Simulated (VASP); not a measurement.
# Ge (I4_1/amd) in VASP: further runs

The runs below take Ge through single point, with r2SCAN.

Everything below comes from runs of VASP 6.6.1. Logs are shortened: lines on timing, memory, paths and dates and some standing lists are left out, and cuts for length are marked.

## (1) The cell of the first run

It takes space group I4_1/amd (No. 141, tetragonal). Conventional cell: a = 3.988 Å, b = 3.988 Å, c = 5.672 Å, α = 90.00°, β = 90.00°, γ = 90.00°. Within 3.2 Å of Ge (site symmetry -4m2) lie 4 Ge at 2.45 Å.

## (2) Single point, r2SCAN

POSCAR

```
Ge
1.0
    0.0000000000      2.8199470000      2.8357990000
    2.8199470000      0.0000000000      2.8357990000
    2.8199470000      2.8199470000      0.0000000000
Ge
2
Direct
    0.0000000000      0.0000000000      0.0000000000
    0.2500000000      0.2500000000      0.2500000000
```

INCAR.step1

```
SYSTEM = Ge
PREC     = Accurate       ! precision mode
ENCUT    = 550            ! plane-wave cutoff, eV
ISMEAR   = 0              ! smearing method
SIGMA    = 0.01           ! smearing width, eV
LREAL    = .False.        ! projectors in reciprocal space
LASPH    = .True.         ! aspherical terms in the spheres
NELM     = 120            ! most SCF steps
NBANDS   = 21             ! bands
GGA      = PE             ! functional
ALGO     = Normal         ! electronic algorithm
EDIFF    = 1E-5           ! SCF threshold, eV
LWAVE    = .True.         ! write WAVECAR
LCHARG   = .False.        ! write CHGCAR
GGA_COMPAT= .False.
```

INCAR.step2

```
SYSTEM = Ge
PREC     = Accurate       ! precision mode
ENCUT    = 550            ! plane-wave cutoff, eV
EDIFF    = 1E-6           ! SCF threshold, eV
ISMEAR   = 0              ! smearing method
SIGMA    = 0.01           ! smearing width, eV
LREAL    = .False.        ! projectors in reciprocal space
LASPH    = .True.         ! aspherical terms in the spheres
NELM     = 120            ! most SCF steps
ALGO     = Normal         ! electronic algorithm
ISIF     = 2              ! what is computed and relaxed
LWAVE    = .False.        ! write WAVECAR
LCHARG   = .False.        ! write CHGCAR
METAGGA  = R2SCAN         ! meta-GGA
LMIXTAU  = .True.       
NBANDS   = 21             ! bands
ISTART   = 1            
GGA_COMPAT= .False.
```

KPOINTS

```
Automatic mesh
0
Gamma
  6 6 6
  0 0 0
```

Potentials or basis: VASP PAW PBE potentials, release 64 (Ge_d).

Run with:

```sh
$ cat potpaw_PBE.64/Ge_d/POTCAR > POTCAR
$ cp INCAR.step1 INCAR
$ mpirun -np 1 vasp_std > vasp.out
$ cp INCAR.step2 INCAR
$ mpirun -np 1 vasp_std > vasp.out
```

OUTCAR:

```text
SYSTEM = Ge
   PREC = Accurate
   ENCUT = 550
   EDIFF = 1E-6
   ISMEAR = 0
   LREAL = .False.
   LASPH = .True.
   NELM = 120
   ISIF = 2
   METAGGA = R2SCAN
   ISTART = 1

 ion  position               nearest neighbor table
   1  0.000  0.000  0.000-   2 2.45   2 2.45   2 2.45   2 2.45
   2  0.250  0.250  0.250-   1 2.45   1 2.45   1 2.45   1 2.45

  LATTYP: Found a body centered tetragonal cell.
 ALAT       =     3.9880072926
 C/A-ratio  =     1.4221633974

  Lattice vectors:

 A1 = (  -2.8199470000,   0.0000000000,   2.8357990000)
 A2 = (   2.8199470000,   0.0000000000,   2.8357990000)
 A3 = (   0.0000000000,   2.8199470000,  -2.8357990000)

Analysis of symmetry for initial positions (statically):
=====================================================================
 Subroutine PRICEL returns:
 Original cell was already a primitive cell.

 Routine SETGRP: Setting up the symmetry group for a
 body centered tetragonal supercell.

 Subroutine GETGRP returns: Found 16 space group operations
 (whereof  8 operations were pure point group operations)
 out of a pool of 16 trial point group operations.

The static configuration has the point symmetry D_2d.
 The point group associated with its full space group is D_4h.

Analysis of symmetry for dynamics (positions and initial velocities):
=====================================================================
 Subroutine PRICEL returns:
 Original cell was already a primitive cell.

 Routine SETGRP: Setting up the symmetry group for a
 body centered tetragonal supercell.

 Subroutine GETGRP returns: Found 16 space group operations
 (whereof  8 operations were pure point group operations)
 out of a pool of 16 trial point group operations.

The dynamic configuration has the point symmetry D_2d.
 The point group associated with its full space group is D_4h.

 Subroutine INISYM returns: Found 16 space group operations
 (whereof  8 operations are pure point group operations),
 and found     1 'primitive' translations

----------------------------------------------------------------------------------------

                                     Primitive cell

  volume of cell :      45.1011

  direct lattice vectors                    reciprocal lattice vectors
     0.000000000  2.819947000  2.835799000    -0.177308297  0.177308297  0.176317151
     2.819947000  0.000000000  2.835799000     0.177308297 -0.177308297  0.176317151
     2.819947000  2.819947000  0.000000000     0.177308297  0.177308297 -0.176317151

  length of vectors
     3.999232058  3.999232058  3.988007293     0.306535809  0.306535809  0.306535809

  position of ions in fractional coordinates (direct lattice)
     0.000000000  0.000000000  0.000000000
     0.250000000  0.250000000  0.250000000

  ion indices of the primitive-cell ions
   primitive index   ion index
                 1           1
                 2           2

----------------------------------------------------------------------------------------

 KPOINTS: Automatic mesh

Automatic generation of k-mesh.
 Grid dimensions read from file:
 generate k-points for:    6    6    6

 Generating k-lattice:

  Cartesian coordinates                     Fractional coordinates (reciprocal lattice)
    -0.029551383  0.029551383  0.029386192     0.166666667 -0.000000000  0.000000000
     0.029551383 -0.029551383  0.029386192    -0.000000000  0.166666667  0.000000000
     0.029551383  0.029551383 -0.029386192     0.000000000  0.000000000  0.166666667

  Length of vectors
     0.051089301  0.051089301  0.051089301

  Shift w.r.t. Gamma in fractional coordinates (k-lattice)
     0.000000000  0.000000000  0.000000000

 Subroutine IBZKPT returns following result:
 ===========================================

 Found     30 irreducible k-points:

 Following reciprocal coordinates:
            Coordinates               Weight
  0.000000  0.000000  0.000000      1.000000
  0.166667  0.000000  0.000000      8.000000
  0.333333  0.000000  0.000000      8.000000
  0.500000  0.000000  0.000000      4.000000
  0.166667  0.166667  0.000000      2.000000
  0.333333  0.166667  0.000000      8.000000
[... 16 lines left out ...]
  0.333333  0.000000  0.333333      4.000000
  0.500000  0.000000  0.333333     16.000000
 [... further k-points ...]
   k-points           NKPTS =     30   k-points in BZ     NKDIM =     30   number of bands    NBANDS=     21
   number of dos      NEDOS =    301   number of ions     NIONS =      2
   total plane-waves  NPLWV =  32768
   dimension x,y,z NGX =    32 NGY =   32 NGZ =   32
   dimension x,y,z NGXF=    64 NGYF=   64 NGZF=   64
   ions per type =               2
   NGX,Y,Z   is equivalent  to a cutoff of  13.30, 13.30, 13.34 a.u.
   NGXF,Y,Z  is equivalent  to a cutoff of  26.60, 26.60, 26.68 a.u.
 SYSTEM =  Ge
   PREC   = accura    normal or accurate (medium, high low for compatibility)
   ISTART =      1    job   : 0-new  1-cont  2-samecut
   ICHARG =      0    charge: 1-file 2-atom 10-const
   ISPIN  =      1    spin polarized calculation?
   LNONCOLLINEAR =      F non collinear calculations
   LSORBIT =      F    spin-orbit coupling
   LASPH  =      T    aspherical Exc in radial PAW
   ENCUT  =  550.0 eV  40.42 Ry    6.36 a.u.   7.65  7.65  7.63*2*pi/ulx,y,z
   NELM   =    120;   NELMIN=  2; NELMDL=  0     # of ELM steps
   EDIFF  = 0.1E-05   stopping-criterion for ELM
   LREAL  =      F    real-space projection
   EDIFFG = 0.1E-04   stopping-criterion for IOM
   NSW    =      0    number of steps for IOM
   IBRION =     -1    ionic relax: 0-MD 1-quasi-New 2-CG
   NFREE  =      0    steps in history (QN), initial steepest desc. (CG)
   ISIF   =      2    stress and relaxation
   ISYM   =      2    0-nonsym 1-usesym 2-fastsym
   POTIM  = 0.5000    time-step for ionic-motion
   TEBEG  =    0.0;   TEEND  =   0.0 temperature during run
   PSTRESS=    0.0 pullay stress
   NELECT =      28.0000    total number of electrons
   NUPDOWN=      -1.0000    fix difference up-down
   EMIN   =  10.00;   EMAX   =-10.00  energy-range for DOS
   EFERMI =   0.00;   METHOD = LEGACY
   ISMEAR =     0;   SIGMA  =   0.01  broadening in eV -4-tet -1-fermi 0-gaus
   EFERMI_NEDOS =   21; number of points for ismear=-14 and -15
   IALGO  =     38    algorithm
   IMIX   =      4    mixing-type and parameters
     AMIX     =   0.40;   BMIX     =  1.00
     AMIX_MAG =   1.60;   BMIX_MAG =  1.00
  volume/ion in A,a.u.               =      22.55       152.18
  Fermi-wavevector in a.u.,A,eV,Ry     =   1.396578  2.639149 26.537197  1.950429
  Thomas-Fermi vector in A             =   2.519918
   LORBIT       =      0    0 simple, 1 ext, 2 COOP (PROOUT), +10 PAW based schemes
   METAGGA = R2SCAN    functional components
   LHFCALC =     F    Hartree Fock is set to
   AEXX    =    0.0000 exact exchange contribution
   IVDW    =     0    specifies the selected vdW correction
   LEPSILON=     F    determine dielectric tensor
   LRPA    =     F    only Hartree local field effects (RPA)
 non-spin polarized calculation
 Gauss-broadening in eV      SIGMA  =   0.01
  energy-cutoff  :      550.00
  volume of cell :       45.10
 maximum number of plane-waves:      1363
 NGX is ok and might be reduce to    32

 number of electron      28.0000009 magnetization

 Free energy of the ion-electron system (eV)
  ---------------------------------------------------
  ext. energy  EPLUGINS =         0.00000000
  ---------------------------------------------------
  free energy    TOTEN  =       -27.70382467 eV

  energy without entropy =      -27.70382467  energy(sigma->0) =      -27.70382467

 E-fermi :   5.0082     XC(G=0): -10.8351

 val. band max:        4.8623380124   @ k =   0.0000   0.0000   0.0000
 cond. band min:       5.2903834337   @ k =   0.0000   0.0000   0.0000
 fundamental gap:      0.4280454214
 Fermi energy:         5.0082389252

 k-point     1 :       0.0000    0.0000    0.0000
  band No.  band energies     occupation
      1     -20.6524      2.00000
      2     -20.6524      2.00000
      3     -20.6508      2.00000
      4     -20.6126      2.00000
      5     -20.6118      2.00000
      6     -20.3941      2.00000
[... 13 lines left out ...]
     20      14.7293      0.00000
     21      14.8452      0.00000

 k-point     2 :       0.1667    0.0000    0.0000
  band No.  band energies     occupation
      1     -20.6649      2.00000
      2     -20.6638      2.00000
      3     -20.6474      2.00000
      4     -20.5939      2.00000
      5     -20.5935      2.00000
      6     -20.4078      2.00000
[... 13 lines left out ...]
     20      13.6396      0.00000
     21      13.7033      0.00000

 k-point     3 :       0.3333    0.0000    0.0000
  band No.  band energies     occupation
      1     -20.6758      2.00000
      2     -20.6743      2.00000
      3     -20.6383      2.00000
      4     -20.5735      2.00000
      5     -20.5733      2.00000
      6     -20.4213      2.00000
[... 13 lines left out ...]
     20      14.3326      0.00000
     21      14.3454      0.00000

 k-point     4 :       0.5000    0.0000    0.0000
  band No.  band energies     occupation
      1     -20.6783      2.00000
      2     -20.6766      2.00000
      3     -20.6337      2.00000
      4     -20.5679      2.00000
      5     -20.5677      2.00000
      6     -20.4239      2.00000
[... 13 lines left out ...]
     20      16.7179      0.00000
     21      16.7896      0.00000

 k-point     5 :       0.1667    0.1667    0.0000
  band No.  band energies     occupation
      1     -20.6625      2.00000
      2     -20.6625      2.00000
      3     -20.6615      2.00000
      4     -20.5951      2.00000
      5     -20.5719      2.00000
      6     -20.4458      2.00000
[... 13 lines left out ...]
     20      13.8876      0.00000
     21      15.3393      0.00000
[... 382 lines left out ...]
     20      15.4573      0.00000
     21      18.0090      0.00000

 k-point    22 :      -0.3333    0.5000    0.1667
  band No.  band energies     occupation
      1     -20.6995      2.00000
      2     -20.6995      2.00000
      3     -20.5675      2.00000
      4     -20.5675      2.00000
      5     -20.4935      2.00000
      6     -20.4935      2.00000
[... 13 lines left out ...]
     20      16.5443      0.00000
     21      18.5457      0.00000

 k-point    23 :       0.3333    0.0000    0.3333
  band No.  band energies     occupation
      1     -20.6793      2.00000
      2     -20.6784      2.00000
      3     -20.6468      2.00000
      4     -20.5498      2.00000
      5     -20.5228      2.00000
      6     -20.5027      2.00000
[... 13 lines left out ...]
     20      16.7639      0.00000
     21      17.4651      0.00000

 k-point    24 :       0.5000    0.0000    0.3333
  band No.  band energies     occupation
      1     -20.6973      2.00000
      2     -20.6852      2.00000
      3     -20.6109      2.00000
      4     -20.5424      2.00000
      5     -20.5218      2.00000
      6     -20.4817      2.00000
[... 13 lines left out ...]
     20      17.1725      0.00000
     21      17.6256      0.00000

 [... further k-points ...]

------------------------ aborting loop because EDIFF is reached ----------------------------------------

  FORCE on cell =-STRESS in cart. coord.  units (eV):
  Direction    XX          YY          ZZ          XY          YZ          ZX
  --------------------------------------------------------------------------------------
  -------------------------------------------------------------------------------------
  Total        0.3168740      0.3168740      0.1809954      0.0000000     -0.0000000      0.0000000
  in kB       11.2566663     11.2566663      6.4297004      0.0000000     -0.0000000      0.0000000
  external PRESSURE =       9.6476777 kB  Pullay stress =       0.0000000 kB

 VOLUME and BASIS-vectors are now :
 -----------------------------------------------------------------------------
  energy-cutoff  :      550.00
  volume of cell :       45.10
      direct lattice vectors                 reciprocal lattice vectors
     0.000000000  2.819947000  2.835799000    -0.177308297  0.177308297  0.176317151
     2.819947000  0.000000000  2.835799000     0.177308297 -0.177308297  0.176317151
     2.819947000  2.819947000  0.000000000     0.177308297  0.177308297 -0.176317151

 POSITION                                       TOTAL-FORCE (eV/Angst)
 -----------------------------------------------------------------------------------
      0.00000      0.00000      0.00000         0.000000      0.000000      0.000000
      1.40997      1.40997      1.41790        -0.000000     -0.000000      0.000000
 -----------------------------------------------------------------------------------
    total drift:                               -0.000000      0.000000      0.000000

  FREE ENERGIE OF THE ION-ELECTRON SYSTEM (eV)
  ---------------------------------------------------
  free  energy   TOTEN  =       -27.7038246733 eV

  energy  without entropy=      -27.7038246733  energy(sigma->0) =      -27.70382467
```

Run time: 84 s. Hardware: 1 thread of Intel Xeon Platinum 8488C (Sapphire Rapids), shared host; peak memory 0.19 GiB.

Results:

| Item | Value |
| --- | --- |
| Free energy | -27.7038 eV |
| Pressure | 1.0 GPa |
| Band gap on the k mesh | 0.43 eV |

Stress tensor (GPa, compression positive):
```
1.13 0.00 0.00
0.00 1.13 0.00
0.00 0.00 0.64
```

Levels at points of the mesh, in eV from the valence-band top:
```
           k point  band 10  band 11  band 12  band 13  band 14  band 15  band 16  band 17  band 18  band 19
(0.00, 0.00, 0.00)   -25.23   -13.35    -0.05     0.00     0.00     0.43     2.69     2.69     2.72     7.05
(0.50, 0.00, 0.00)   -25.21   -11.15    -7.90    -1.53    -1.48     0.44     3.97     4.00     7.64    11.21
(0.50, 0.50, 0.00)   -25.20    -9.27    -9.27    -3.23    -3.23     0.98     0.98    10.12    10.12    12.36
(0.50, 0.00, 0.50)   -25.20    -9.24    -9.24    -3.27    -3.27     0.93     0.93    10.12    10.12    12.38
```

Caveat: the PAW data sets were made with another functional, which shifts forces and pressure a little.

## (3) Single point, r2SCAN, non-collinear spin, zero start, spin-orbit coupling

POSCAR is that of step 2.

INCAR.step1

```
PREC = Accurate
ENCUT = 520
ISMEAR = 0
SIGMA = 0.01
LREAL = False
LASPH = True
NELM = 150
MAGMOM = 0 0 0 0 0 0
LSORBIT = True
GGA_COMPAT = False
NBANDS = 40
GGA = PE
ALGO = Normal
EDIFF = 1E-4
LWAVE = True
LCHARG = False
```

INCAR.step2

```
PREC = Accurate
ENCUT = 520
EDIFF = 1E-6
ISMEAR = 0
SIGMA = 0.01
LREAL = False
LASPH = True
NELM = 150
ALGO = Normal
ISIF = 2
LWAVE = False
LCHARG = False
MAGMOM = 0 0 0 0 0 0
LORBIT = 11
LSORBIT = True
GGA_COMPAT = False
LORBMOM = True
METAGGA = R2SCAN
LMIXTAU = True
NBANDS = 40
ISTART = 1
```

KPOINTS

```
Automatic mesh
0
Gamma
  6 6 6
```

Potentials or basis: VASP PAW PBE potentials, release 64 (Ge_d).

Run with:

```sh
$ cat potpaw_PBE.64/Ge_d/POTCAR > POTCAR
$ cp INCAR.step1 INCAR
$ mpirun -np 1 vasp_ncl > vasp.out
$ cp INCAR.step2 INCAR
$ mpirun -np 1 vasp_ncl > vasp.out
```

Wall time 6.8 min (1 thread of Intel Xeon Platinum 8488C (Sapphire Rapids), shared host); peak memory 0.36 GiB.

It converged, with:

```yaml
Free_energy: -27.7201 eV
Pressure: 0.9 GPa
Net_moment: 0.00 μB per cell
Valence_electrons_inside_the_program's_atomic_spheres: Ge 12.42
```

Stress tensor (GPa, compression positive):
```
1.05 0.00 0.00
0.00 1.05 0.00
0.00 0.00 0.56
```

Moments on the atoms (μB; x, y, z):
```
Ge  0.00 0.00 0.00
Ge  0.00 0.00 0.00
```

Caveat: the PAW data sets were made with another functional, which shifts forces and pressure a little.
